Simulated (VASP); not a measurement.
Write the native input for VASP 6.6.1 that does the following.

| Item | Value |
| --- | --- |
| Task | single point |
| Functional | PBEsol |
| Potentials or basis | VASP PAW PBE potentials, release 64 (Te, Pb_d) |
| Cutoff | 500 eV |
| k mesh | 4 × 4 × 4 |
| Occupations | gaussian, width 0.01 eV |
| Spin | no spin polarisation |
| Dipole correction | no |
| Further INCAR settings | ALGO = Normal; EDIFF = 1e-06; NBANDS = 17 |

The structure of TePb lies in POSCAR:

```
TePb
1.0
    0.0000000000      3.2310000000      3.2310000000
    3.2310000000      0.0000000000      3.2310000000
    3.2310000000      3.2310000000      0.0000000000
Te Pb
1 1
Direct
    0.5000000000      0.5000000000      0.5000000000
    0.0000000000      0.0000000000      0.0000000000
```

The input as run:

INCAR

```
PREC = Accurate ; ENCUT = 500
EDIFF = 1E-6 ; ISMEAR = 0
SIGMA = 0.01 ; LREAL = F
LASPH = T ; NELM = 120
ALGO = Normal ; ISIF = 2
LWAVE = F ; LCHARG = F
GGA = PS ; NBANDS = 17
GGA_COMPAT = F
```

KPOINTS

```
regular mesh
0
Gamma
  4 4 4
```

Potentials or basis: VASP PAW PBE potentials, release 64 (Te, Pb_d).

The run is started by

```console
$ cat potpaw_PBE.64/Te/POTCAR potpaw_PBE.64/Pb_d/POTCAR > POTCAR
$ mpirun -np 1 vasp_std > vasp.out
```

Results of the run:

```
Pressure               : -0.4 GPa
Band gap on the k mesh : 0.67 eV
```

Caveat: the k points lie up to 0.42 Å⁻¹ apart; the PAW data sets were made with another functional, which shifts forces and pressure a little; spin-orbit coupling is left out, which moves the levels of the heavy elements.

Run time: 16 s on 1 thread of Intel Xeon 8259CL, on a shared host, peak memory 0.2 GiB.
